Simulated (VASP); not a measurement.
# SrTiO3 (Pm-3m) in VASP: single point with PBE

Aim: the single point of SrTiO3 with PBE.

All numbers are computed with VASP 6.6.1; they aren't measurements. Logs are shortened: lines on timing, memory, paths and dates and some standing lists are left out, and cuts for length are marked.

**1. The cell of the first run**

It takes space group Pm-3m (No. 221, cubic). Conventional cell: a = 3.905 Å, b = 3.905 Å, c = 3.905 Å, α = 90.00°, β = 90.00°, γ = 90.00°. Sr (site symmetry m-3m) has 12 O at 2.76 Å and 8 Ti at 3.38 Å within 3.6 Å. Ti (site symmetry m-3m) has 6 O at 1.95 Å within 2.6 Å. O (site symmetry 4/mmm) has 2 Ti at 1.95 Å within 2.6 Å.

**2. Single point, PBE**

Input file INCAR:

```
ALGO     = Normal         # electronic algorithm
EDIFF    = 1E-6           # SCF threshold, eV
ENCUT    = 600            # plane-wave cutoff, eV
GGA      = PE             # functional
GGA_COMPAT= F            
ISIF     = 2              # what is computed and relaxed
ISMEAR   = 0              # smearing method
LASPH    = T              # aspherical terms in the spheres
LCHARG   = T              # write CHGCAR
LELF     = T              # ELF
LREAL    = F              # projectors in reciprocal space
LVHAR    = T            
LWAVE    = F              # write WAVECAR
NBANDS   = 28             # bands
NELM     = 120            # most SCF steps
PREC     = Accurate       # precision mode
SIGMA    = 0.01           # smearing width, eV
```

Input file KPOINTS:

```
k-points
0
Gamma
  4 4 4
```

Input file POSCAR:

```
SrTiO3
1.0
    3.9052800000      0.0000000000      0.0000000000
    0.0000000000      3.9052800000      0.0000000000
    0.0000000000      0.0000000000      3.9052800000
Sr Ti O
1 1 3
Direct
    0.5000000000      0.5000000000      0.5000000000
    0.0000000000      0.0000000000      0.0000000000
    0.5000000000      0.0000000000      0.0000000000
    0.0000000000      0.5000000000      0.0000000000
    0.0000000000      0.0000000000      0.5000000000
```

Potentials or basis: VASP PAW PBE potentials, release 64 (Sr_sv, Ti_sv, O).

On the command line:

```console
$ cat potpaw_PBE.64/Sr_sv/POTCAR potpaw_PBE.64/Ti_sv/POTCAR potpaw_PBE.64/O/POTCAR > POTCAR
$ mpirun -np 1 vasp_std > vasp.out
```

OUTCAR:

```text
EDIFF = 1E-6
   ENCUT = 600
   GGA = PE
   ISIF = 2
   ISMEAR = 0
   LASPH = T
   LREAL = F
   NELM = 120
   PREC = Accurate

 ion  position               nearest neighbor table
   1  0.500  0.500  0.500-   3 2.76   4 2.76   5 2.76   3 2.76   4 2.76   3 2.76   5 2.76   3 2.76
                             4 2.76   5 2.76   4 2.76   5 2.76   2 3.38   2 3.38   2 3.38   2 3.38
   2  0.000  0.000  0.000-   3 1.95   4 1.95   5 1.95   5 1.95   4 1.95   3 1.95   1 3.38   1 3.38
                             1 3.38   1 3.38   1 3.38   1 3.38   1 3.38   1 3.38
   3  0.500  0.000  0.000-   2 1.95   2 1.95   1 2.76   1 2.76   1 2.76   1 2.76
   4  0.000  0.500  0.000-   2 1.95   2 1.95   1 2.76   1 2.76   1 2.76   1 2.76
   5  0.000  0.000  0.500-   2 1.95   2 1.95   1 2.76   1 2.76   1 2.76   1 2.76

  LATTYP: Found a simple cubic cell.
 ALAT       =     3.9052800000

  Lattice vectors:

 A1 = (   3.9052800000,   0.0000000000,   0.0000000000)
 A2 = (   0.0000000000,   3.9052800000,   0.0000000000)
 A3 = (   0.0000000000,   0.0000000000,   3.9052800000)

Analysis of symmetry for initial positions (statically):
=====================================================================
 Subroutine PRICEL returns:
 Original cell was already a primitive cell.

 Routine SETGRP: Setting up the symmetry group for a
 simple cubic supercell.

 Subroutine GETGRP returns: Found 48 space group operations
 (whereof 48 operations were pure point group operations)
 out of a pool of 48 trial point group operations.

The static configuration has the point symmetry O_h .

Analysis of symmetry for dynamics (positions and initial velocities):
=====================================================================
 Subroutine PRICEL returns:
 Original cell was already a primitive cell.

 Routine SETGRP: Setting up the symmetry group for a
 simple cubic supercell.

 Subroutine GETGRP returns: Found 48 space group operations
 (whereof 48 operations were pure point group operations)
 out of a pool of 48 trial point group operations.

The dynamic configuration has the point symmetry O_h .

 Subroutine INISYM returns: Found 48 space group operations
 (whereof 48 operations are pure point group operations),
 and found     1 'primitive' translations

----------------------------------------------------------------------------------------
[... 83 lines left out ...]
   NELM   =    120;   NELMIN=  2; NELMDL= -5     # of ELM steps
   EDIFF  = 0.1E-05   stopping-criterion for ELM
   LREAL  =      F    real-space projection
   EDIFFG = 0.1E-04   stopping-criterion for IOM
   NSW    =      0    number of steps for IOM
   IBRION =     -1    ionic relax: 0-MD 1-quasi-New 2-CG
   NFREE  =      0    steps in history (QN), initial steepest desc. (CG)
   ISIF   =      2    stress and relaxation
   ISYM   =      2    0-nonsym 1-usesym 2-fastsym
   POTIM  = 0.5000    time-step for ionic-motion
   TEBEG  =    0.0;   TEEND  =   0.0 temperature during run
   PSTRESS=    0.0 pullay stress
   NELECT =      40.0000    total number of electrons
   NUPDOWN=      -1.0000    fix difference up-down
   EMIN   =  10.00;   EMAX   =-10.00  energy-range for DOS
   EFERMI =   0.00;   METHOD = LEGACY
   ISMEAR =     0;   SIGMA  =   0.01  broadening in eV -4-tet -1-fermi 0-gaus
   EFERMI_NEDOS =   21; number of points for ismear=-14 and -15
   IALGO  =     38    algorithm
   IMIX   =      4    mixing-type and parameters
     AMIX     =   0.40;   BMIX     =  1.00
     AMIX_MAG =   1.60;   BMIX_MAG =  1.00
  volume/ion in A,a.u.               =      11.91        80.39
  Fermi-wavevector in a.u.,A,eV,Ry     =   1.433648  2.709203 27.964703  2.055348
  Thomas-Fermi vector in A             =   2.553143
   LORBIT       =      0    0 simple, 1 ext, 2 COOP (PROOUT), +10 PAW based schemes
   GGA     = PE    functional components
   LHFCALC =     F    Hartree Fock is set to
   AEXX    =    0.0000 exact exchange contribution
   IVDW    =     0    specifies the selected vdW correction
   LEPSILON=     F    determine dielectric tensor
   LRPA    =     F    only Hartree local field effects (RPA)
 non-spin polarized calculation
 Gauss-broadening in eV      SIGMA  =   0.01
  energy-cutoff  :      600.00
  volume of cell :       59.56
 maximum number of plane-waves:      2008
 NGX is ok and might be reduce to    32

 number of electron      39.9999979 magnetization

 Free energy of the ion-electron system (eV)
  ---------------------------------------------------
  ext. energy  EPLUGINS =         0.00000000
  ---------------------------------------------------
  free energy    TOTEN  =       -40.06549622 eV

  energy without entropy =      -40.06549622  energy(sigma->0) =      -40.06549622

 E-fermi :   4.2435     XC(G=0): -11.2696

 val. band max:        4.1666803808   @ k =   0.5000   0.5000   0.5000
 cond. band min:       6.0037959013   @ k =   0.0000   0.0000   0.0000
 fundamental gap:      1.8371155205
 Fermi energy:         4.2434659338

 k-point     1 :       0.0000    0.0000    0.0000
  band No.  band energies     occupation
      1     -52.3249      2.00000
      2     -28.6261      2.00000
      3     -28.5700      2.00000
      4     -28.5700      2.00000
      5     -28.5700      2.00000
      6     -13.2616      2.00000
[... 299 lines left out ...]
     27      12.5244      0.00000
     28      12.5244      0.00000

------------------------ aborting loop because EDIFF is reached ----------------------------------------

  FORCE on cell =-STRESS in cart. coord.  units (eV):
  Direction    XX          YY          ZZ          XY          YZ          ZX
  --------------------------------------------------------------------------------------
  -------------------------------------------------------------------------------------
  Total        1.7862428      1.7862428      1.7862428      0.0000000     -0.0000000      0.0000000
  in kB       48.0501263     48.0501263     48.0501263      0.0000000     -0.0000000      0.0000000
  external PRESSURE =      48.0501263 kB  Pullay stress =       0.0000000 kB

 VOLUME and BASIS-vectors are now :
 -----------------------------------------------------------------------------
  energy-cutoff  :      600.00
  volume of cell :       59.56
      direct lattice vectors                 reciprocal lattice vectors
     3.905280000  0.000000000  0.000000000     0.256063586  0.000000000  0.000000000
     0.000000000  3.905280000  0.000000000     0.000000000  0.256063586  0.000000000
     0.000000000  0.000000000  3.905280000     0.000000000  0.000000000  0.256063586

 POSITION                                       TOTAL-FORCE (eV/Angst)
 -----------------------------------------------------------------------------------
      1.95264      1.95264      1.95264         0.000000      0.000000      0.000000
      0.00000      0.00000      0.00000         0.000000      0.000000      0.000000
      1.95264      0.00000      0.00000         0.000000      0.000000      0.000000
      0.00000      1.95264      0.00000         0.000000      0.000000      0.000000
      0.00000      0.00000      1.95264         0.000000      0.000000      0.000000
 -----------------------------------------------------------------------------------
    total drift:                                0.000000      0.000000     -0.000000

  FREE ENERGIE OF THE ION-ELECTRON SYSTEM (eV)
  ---------------------------------------------------
  free  energy   TOTEN  =       -40.0654962228 eV

  energy  without entropy=      -40.0654962228  energy(sigma->0) =      -40.06549622
```

stdout:

```text
POSCAR found type information on POSCAR SrTiO
 POSCAR found :  3 types and       5 ions
 scaLAPACK will be used
 LDA part: xc-table for (Slater+PW92), standard interpolation
 POSCAR, INCAR and KPOINTS ok, starting setup
 FFT: planning ... GRIDC
 FFT: planning ... GRID_SOFT
 FFT: planning ... GRID
 WAVECAR not read
 entering main loop
```

Run time: 26 s. Hardware: 1 thread of Intel Xeon (Emerald Rapids), shared host; peak memory 0.19 GiB.

What came out:

| Item | Value |
| --- | --- |
| Free energy | -40.0655 eV |
| Pressure | 4.8 GPa |
| Band gap on the k mesh | 1.84 eV (least direct gap 2.19 eV) |

Caveat: the cell stands under pressure.
